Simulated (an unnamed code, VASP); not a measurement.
# Hg in VASP and in the unnamed code

```
Hg
1.0
     0.00000    3.04968    3.04968
     3.04968    0.00000    3.04968
     3.04968    3.04968    0.00000
Hg
2
Cartesian
  -0.7624 -0.7624 -0.7624
  0.7624 0.7624 0.7624
```

Alike in both runs: task relaxation of cell and atoms; functional LDA; k mesh 12 × 12 × 12; occupations fermi-dirac, width 0.05 eV; no spin polarisation.

|  | VASP | unnamed code |
| --- | --- | --- |
| version | VASP 6.6.1 | unnamed code |
| potentials or method | VASP PAW LDA potentials, release 64 (Hg_sv_GW) | PAW with the unnamed code's default frozen-core files, scalar-relativistic |
| plane-wave cutoff (eV) | 550 | 420 |
| valence electrons in the cell | 40 | 40 |

The unnamed code gave:

* relaxed volume (Å³/atom): 33.48
* relaxed length of the cell vector where the two differ most in proportion (Å): 4.558

Task: Which values does VASP return?

Result: Relaxed volume (Å³/atom): 32.44; relaxed length of the cell vector where the two differ most in proportion (Å): 4.510.

LDA's correlation is that of Perdew and Zunger in VASP and of Perdew and Wang (1992) in the unnamed code.

Neither program's run includes spin-orbit coupling.

Time and hardware:

- unnamed code: 20 s of wall time on 1 thread of an Arm Neoverse V1, started by `dft run input.yaml --threads 1 --pin off --max-ram 3072MiB --backend cpu --events-out ev --progress --plain --runs-dir out`.

Each run was timed once on a host shared with other jobs, which can slow it. The unnamed code's time covers its whole relaxation, of 5 steps. The unnamed code was a development build. These times show the scale of the cost.
